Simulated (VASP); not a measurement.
# Hf4Ta (Pmmm) in VASP: single point with PBE

Aim: the single point of Hf4Ta with PBE.

Everything below comes from runs of VASP 6.6.1. Logs are shortened: lines on timing, memory, paths and dates and some standing lists are left out, and cuts for length are marked.

### Step 1. The cell of the first run

Symmetry: Pmmm, No. 47, orthorhombic system. The conventional cell has a = 3.005 Å, b = 6.024 Å, c = 6.942 Å, α = 90.00°, β = 90.00°, γ = 90.00°. Hf (site symmetry m) has 2 Ta at 2.87 Å and 6 Hf at 2.98 to 3.88 Å within 3.9 Å. Ta (site symmetry mmm) has 8 Hf at 2.87 Å and 2 Ta at 3.00 Å within 3.8 Å.

### Step 2. Single point, PBE

POSCAR reads:

```
Hf4Ta
1.0
    3.0048983837      0.0000000000      0.0000000000
    0.0000000000      6.0236238570      0.0000000000
    0.0000000000      0.0000000000      6.9415636960
Hf Ta
4 1
Direct
    0.0000000000      0.2524872634      0.2204351792
    0.0000000000      0.2524872634      0.7795648208
    0.0000000000      0.7475127366      0.7795648208
    0.0000000000      0.7475127366      0.2204351792
    0.5000000000      0.5000000000      0.5000000000
```

INCAR.step1 reads:

```
PREC     = Accurate       # precision mode
ENCUT    = 400            # plane-wave cutoff, eV
EDIFF    = 1E-6           # SCF threshold, eV
ISMEAR   = 0              # smearing method
SIGMA    = 0.1            # smearing width, eV
LREAL    = False          # projectors in reciprocal space
LASPH    = True           # aspherical terms in the spheres
NELM     = 120            # most SCF steps
ALGO     = Normal         # electronic algorithm
ISIF     = 2              # what is computed and relaxed
LWAVE    = False          # write WAVECAR
LCHARG   = True           # write CHGCAR
LMAXMIX  = 4              # l up to which the mixer works
GGA      = PE             # functional
NBANDS   = 34             # bands
GGA_COMPAT= False        
NEDOS    = 2001           # points of the DOS
LORBIT   = 11             # projections on sites
```

KPOINTS.step1 reads:

```
regular mesh
0
Gamma
  12 6 6
```

INCAR.step2 reads:

```
PREC     = Accurate       # precision mode
ENCUT    = 400            # plane-wave cutoff, eV
EDIFF    = 1E-6           # SCF threshold, eV
ISMEAR   = -5             # smearing method
SIGMA    = 0.1            # smearing width, eV
LREAL    = False          # projectors in reciprocal space
LASPH    = True           # aspherical terms in the spheres
NELM     = 120            # most SCF steps
ALGO     = Normal         # electronic algorithm
ISIF     = 2              # what is computed and relaxed
LWAVE    = False          # write WAVECAR
LCHARG   = False          # write CHGCAR
LMAXMIX  = 4              # l up to which the mixer works
GGA      = PE             # functional
LORBIT   = 11             # projections on sites
NEDOS    = 1001           # points of the DOS
ICHARG   = 11             # starting density
GGA_COMPAT= False
```

KPOINTS.step2 reads:

```
regular mesh
0
Gamma
  18 9 9
```

Potentials or basis: VASP PAW PBE potentials, release 64 (Hf_pv, Ta_pv).

On the command line:

```sh
$ cat potpaw_PBE.64/Hf_pv/POTCAR potpaw_PBE.64/Ta_pv/POTCAR > POTCAR
$ cp INCAR.step1 INCAR
$ cp KPOINTS.step1 KPOINTS
$ mpirun -np 1 vasp_std > vasp.out
$ cp INCAR.step2 INCAR
$ cp KPOINTS.step2 KPOINTS
$ mpirun -np 1 vasp_std > vasp.out
```

OUTCAR:

```text
PREC = Accurate
   ENCUT = 400
   EDIFF = 1E-6
   ISMEAR = -5
   LREAL = False
   LASPH = True
   NELM = 120
   ISIF = 2
   GGA = PE
   LORBIT = 11
   ICHARG = 11

 ion  position               nearest neighbor table
   1  0.000  0.252  0.220-   5 2.87   5 2.87   4 2.98   4 3.04   2 3.06
   2  0.000  0.252  0.780-   5 2.87   5 2.87   3 2.98   3 3.04   1 3.06
   3  0.000  0.748  0.780-   5 2.87   5 2.87   2 2.98   2 3.04   4 3.06
   4  0.000  0.748  0.220-   5 2.87   5 2.87   1 2.98   1 3.04   3 3.06
   5  0.500  0.500  0.500-   1 2.87   2 2.87   3 2.87   4 2.87   1 2.87   2 2.87   3 2.87   4 2.87

  LATTYP: Found a simple orthorhombic cell.
 ALAT       =     3.0048983837
 B/A-ratio  =     2.0046015165
 C/A-ratio  =     2.3100826749

  Lattice vectors:

 A1 = (   3.0048983837,   0.0000000000,   0.0000000000)
 A2 = (   0.0000000000,   6.0236238570,   0.0000000000)
 A3 = (   0.0000000000,   0.0000000000,   6.9415636960)

Analysis of symmetry for initial positions (statically):
=====================================================================
 Subroutine PRICEL returns:
 Original cell was already a primitive cell.

 Routine SETGRP: Setting up the symmetry group for a
 simple orthorhombic supercell.

 Subroutine GETGRP returns: Found  8 space group operations
 (whereof  8 operations were pure point group operations)
 out of a pool of  8 trial point group operations.

The static configuration has the point symmetry D_2h.

Analysis of symmetry for dynamics (positions and initial velocities):
=====================================================================
 Subroutine PRICEL returns:
 Original cell was already a primitive cell.

 Routine SETGRP: Setting up the symmetry group for a
 simple orthorhombic supercell.

 Subroutine GETGRP returns: Found  8 space group operations
 (whereof  8 operations were pure point group operations)
 out of a pool of  8 trial point group operations.

The dynamic configuration has the point symmetry D_2h.

 Subroutine INISYM returns: Found  8 space group operations
 (whereof  8 operations are pure point group operations),
 and found     1 'primitive' translations

----------------------------------------------------------------------------------------

                                     Primitive cell

  volume of cell :     125.6449

  direct lattice vectors                    reciprocal lattice vectors
     3.004898384  0.000000000  0.000000000     0.332789956  0.000000000  0.000000000
     0.000000000  6.023623857  0.000000000     0.000000000  0.166013022  0.000000000
     0.000000000  0.000000000  6.941563696     0.000000000  0.000000000  0.144059760

  length of vectors
     3.004898384  6.023623857  6.941563696     0.332789956  0.166013022  0.144059760

  position of ions in fractional coordinates (direct lattice)
     0.000000000  0.252487263  0.220435179
     0.000000000  0.252487263  0.779564821
     0.000000000  0.747512737  0.779564821
     0.000000000  0.747512737  0.220435179
     0.500000000  0.500000000  0.500000000

  ion indices of the primitive-cell ions
   primitive index   ion index
                 1           1
                 2           2
                 3           3
                 4           4
                 5           5

----------------------------------------------------------------------------------------

 KPOINTS: regular mesh

Automatic generation of k-mesh.
 Grid dimensions read from file:
 generate k-points for:   18    9    9

 Generating k-lattice:

  Cartesian coordinates                     Fractional coordinates (reciprocal lattice)
     0.018488331  0.000000000  0.000000000     0.055555556  0.000000000  0.000000000
     0.000000000  0.018445891  0.000000000     0.000000000  0.111111111  0.000000000
     0.000000000  0.000000000  0.016006640     0.000000000  0.000000000  0.111111111

  Length of vectors
     0.018488331  0.018445891  0.016006640

  Shift w.r.t. Gamma in fractional coordinates (k-lattice)
     0.000000000  0.000000000  0.000000000

 TETIRR: Found   4347 inequivalent tetrahedra from     8748

 Subroutine IBZKPT returns following result:
 ===========================================

 Found    250 irreducible k-points:

 Following reciprocal coordinates:
            Coordinates               Weight
  0.000000  0.000000  0.000000      1.000000
  0.055556  0.000000  0.000000      2.000000
  0.111111  0.000000  0.000000      2.000000
  0.166667  0.000000  0.000000      2.000000
  0.222222  0.000000  0.000000      2.000000
  0.277778  0.000000  0.000000      2.000000
[... 16 lines left out ...]
  0.111111  0.222222  0.000000      4.000000
  0.166667  0.222222  0.000000      4.000000
 [... further k-points ...]
   k-points           NKPTS =    250   k-points in BZ     NKDIM =    250   number of bands    NBANDS=     30
   number of dos      NEDOS =   1001   number of ions     NIONS =      5
   total plane-waves  NPLWV =  38400
   dimension x,y,z NGX =    20 NGY =   40 NGZ =   48
   dimension x,y,z NGXF=    40 NGYF=   80 NGZF=   96
   ions per type =               4   1
   NGX,Y,Z   is equivalent  to a cutoff of  11.06, 11.04, 11.50 a.u.
   NGXF,Y,Z  is equivalent  to a cutoff of  22.13, 22.08, 22.99 a.u.
 SYSTEM =  unknown system
   PREC   = accura    normal or accurate (medium, high low for compatibility)
   ISTART =      0    job   : 0-new  1-cont  2-samecut
   ICHARG =     11    charge: 1-file 2-atom 10-const
   ISPIN  =      1    spin polarized calculation?
   LNONCOLLINEAR =      F non collinear calculations
   LSORBIT =      F    spin-orbit coupling
   LASPH  =      T    aspherical Exc in radial PAW
   ENCUT  =  400.0 eV  29.40 Ry    5.42 a.u.   4.90  9.82 11.32*2*pi/ulx,y,z
   NELM   =    120;   NELMIN=  2; NELMDL=  0     # of ELM steps
   EDIFF  = 0.1E-05   stopping-criterion for ELM
   LREAL  =      F    real-space projection
   EDIFFG = 0.1E-04   stopping-criterion for IOM
   NSW    =      0    number of steps for IOM
   IBRION =     -1    ionic relax: 0-MD 1-quasi-New 2-CG
   NFREE  =      0    steps in history (QN), initial steepest desc. (CG)
   ISIF   =      2    stress and relaxation
   ISYM   =      2    0-nonsym 1-usesym 2-fastsym
   POTIM  = 0.5000    time-step for ionic-motion
   TEBEG  =    0.0;   TEEND  =   0.0 temperature during run
   PSTRESS=    0.0 pullay stress
   NELECT =      51.0000    total number of electrons
   NUPDOWN=      -1.0000    fix difference up-down
   EMIN   =  10.00;   EMAX   =-10.00  energy-range for DOS
   EFERMI =   0.00;   METHOD = LEGACY
   ISMEAR =    -5;   SIGMA  =   0.10  broadening in eV -4-tet -1-fermi 0-gaus
   EFERMI_NEDOS =   21; number of points for ismear=-14 and -15
   IALGO  =     38    algorithm
   IMIX   =      4    mixing-type and parameters
     AMIX     =   0.40;   BMIX     =  1.00
     AMIX_MAG =   1.60;   BMIX_MAG =  1.00
  volume/ion in A,a.u.               =      25.13       169.58
  Fermi-wavevector in a.u.,A,eV,Ry     =   1.212132  2.290597 19.990549  1.469264
  Thomas-Fermi vector in A             =   2.347626
   LORBIT       =     11    0 simple, 1 ext, 2 COOP (PROOUT), +10 PAW based schemes
   GGA     = PE    functional components
   LHFCALC =     F    Hartree Fock is set to
   AEXX    =    0.0000 exact exchange contribution
   IVDW    =     0    specifies the selected vdW correction
   LEPSILON=     F    determine dielectric tensor
   LRPA    =     F    only Hartree local field effects (RPA)
 non-spin polarized calculation
 Fermi weights with tetrahedron method with Bloechl corrections
  energy-cutoff  :      400.00
  volume of cell :      125.64
 maximum number of plane-waves:      2306
 NGX is ok and might be reduce to    20

 number of electron      50.9999999 magnetization

 Free energy of the ion-electron system (eV)
  ---------------------------------------------------
  ext. energy  EPLUGINS =         0.00000000
  ---------------------------------------------------
  free energy    TOTEN  =       -47.56423865 eV

  energy without entropy =      -47.56423865  energy(sigma->0) =      -47.56423865

 E-fermi :   3.6449     XC(G=0): -10.6191

 val. band max:        3.6761442055   @ k =   0.2778   0.0000   0.3333
 cond. band min:       3.5997669053   @ k =   0.4444   0.4444   0.4444
 fundamental gap:     -0.0763773002
 Fermi energy:         3.6448992248

 k-point     1 :       0.0000    0.0000    0.0000
  band No.  band energies     occupation
      1     -30.1980      2.00000
      2     -30.1898      2.00000
      3     -29.8901      2.00000
      4     -27.2493      2.00000
      5     -27.1680      2.00000
      6     -27.1166      2.00000
[... 22 lines left out ...]
     29       4.9314      0.00000
     30       5.2665      0.00000

 k-point     2 :       0.0556    0.0000    0.0000
  band No.  band energies     occupation
      1     -30.1957      2.00000
      2     -30.1871      2.00000
      3     -29.9082      2.00000
      4     -27.2460      2.00000
      5     -27.1665      2.00000
      6     -27.1121      2.00000
[... 22 lines left out ...]
     29       4.8425      0.00000
     30       5.2641      0.00000

 k-point     3 :       0.1111    0.0000    0.0000
  band No.  band energies     occupation
      1     -30.1892      2.00000
      2     -30.1792      2.00000
      3     -29.9597      2.00000
      4     -27.2365      2.00000
      5     -27.1623      2.00000
      6     -27.0993      2.00000
[... 22 lines left out ...]
     29       4.7293      0.00000
     30       5.1264      0.00000

 k-point     4 :       0.1667    0.0000    0.0000
  band No.  band energies     occupation
      1     -30.1792      2.00000
      2     -30.1673      2.00000
      3     -30.0375      2.00000
      4     -27.2224      2.00000
      5     -27.1559      2.00000
      6     -27.0799      2.00000
[... 22 lines left out ...]
     29       4.7580      0.00000
     30       4.8228      0.00000

 k-point     5 :       0.2222    0.0000    0.0000
  band No.  band energies     occupation
      1     -30.1671      2.00000
      2     -30.1529      2.00000
      3     -30.1310      2.00000
      4     -27.2056      2.00000
      5     -27.1483      2.00000
      6     -27.0565      2.00000
[... 22 lines left out ...]
     29       4.3821      0.00000
     30       4.9399      0.00000
[... 526 lines left out ...]
     29       4.9965      0.00000
     30       5.2751      0.00000

 k-point    22 :       0.0556    0.2222    0.0000
  band No.  band energies     occupation
      1     -30.1960      2.00000
      2     -30.1861      2.00000
      3     -29.9081      2.00000
      4     -27.1733      2.00000
      5     -27.0978      2.00000
      6     -27.0969      2.00000
[... 22 lines left out ...]
     29       4.9104      0.00000
     30       5.2305      0.00000

 k-point    23 :       0.1111    0.2222    0.0000
  band No.  band energies     occupation
      1     -30.1895      2.00000
      2     -30.1783      2.00000
      3     -29.9596      2.00000
      4     -27.1651      2.00000
      5     -27.0933      2.00000
      6     -27.0838      2.00000
[... 22 lines left out ...]
     29       4.7493      0.00000
     30       5.0695      0.00000

 k-point    24 :       0.1667    0.2222    0.0000
  band No.  band energies     occupation
      1     -30.1795      2.00000
      2     -30.1665      2.00000
      3     -30.0373      2.00000
      4     -27.1528      2.00000
      5     -27.0865      2.00000
      6     -27.0641      2.00000
[... 22 lines left out ...]
     29       4.5617      0.00000
     30       4.9018      0.00000

 [... further k-points ...]
[... 5 lines left out ...]
  --------------------------------------------------------------------------------------
  -------------------------------------------------------------------------------------
  Total       -0.3129544     -0.1865706     -0.1420200      0.0000000      0.0000000      0.0000000
  in kB       -3.9906786     -2.3790790     -1.8109865      0.0000000      0.0000000      0.0000000
  external PRESSURE =      -2.7269147 kB  Pullay stress =       0.0000000 kB

 VOLUME and BASIS-vectors are now :
 -----------------------------------------------------------------------------
  energy-cutoff  :      400.00
  volume of cell :      125.64
      direct lattice vectors                 reciprocal lattice vectors
     3.004898384  0.000000000  0.000000000     0.332789956  0.000000000  0.000000000
     0.000000000  6.023623857  0.000000000     0.000000000  0.166013022  0.000000000
     0.000000000  0.000000000  6.941563696     0.000000000  0.000000000  0.144059760

 POSITION                                       TOTAL-FORCE (eV/Angst)
 -----------------------------------------------------------------------------------
      0.00000      1.52089      1.53016         0.000000      0.052336      0.014993
      0.00000      1.52089      5.41140        -0.000000      0.052336     -0.014993
      0.00000      4.50274      5.41140        -0.000000     -0.052336     -0.014993
      0.00000      4.50274      1.53016         0.000000     -0.052336      0.014993
      1.50245      3.01181      3.47078        -0.000000      0.000000      0.000000
 -----------------------------------------------------------------------------------
    total drift:                                0.000000      0.000000      0.000000

  FREE ENERGIE OF THE ION-ELECTRON SYSTEM (eV)
  ---------------------------------------------------
  free  energy   TOTEN  =       -47.5642386478 eV

  energy  without entropy=      -47.5642386478  energy(sigma->0) =      -47.56423865

 total charge

# of ion       s       p       d       tot
------------------------------------------
    1        0.419   6.280   1.612   8.311
    2        0.419   6.280   1.612   8.311
    3        0.419   6.280   1.612   8.311
    4        0.419   6.280   1.612   8.311
    5        0.424   6.140   2.447   9.010
--------------------------------------------------
tot          2.101  31.259   8.894  42.254
```

Run time: 13 min. Hardware: 1 thread of Oxide Virtual Turin-like, shared host; peak memory 0.57 GiB.

Results:

```yaml
Valence_electrons_inside_the_program's_atomic_spheres: Hf 8.31; Ta 9.01
```

Levels at points of the mesh, in eV from the Fermi level:
| k point | band 22 | band 23 | band 24 | band 25 | band 26 | band 27 | band 28 | band 29 | band 30 |
| --- | --- | --- | --- | --- | --- | --- | --- | --- | --- |
| (0.00, 0.00, 0.00) | -1.56 | -1.24 | -0.77 | -0.52 | -0.23 | 0.97 | 1.02 | 1.29 | 1.62 |
| (0.50, 0.00, 0.00) | -1.02 | -0.75 | -0.68 | -0.60 | -0.22 | 0.14 | 0.97 | 2.22 | 2.32 |

Caveat: spin-orbit coupling is left out, which moves the levels of the heavy elements.
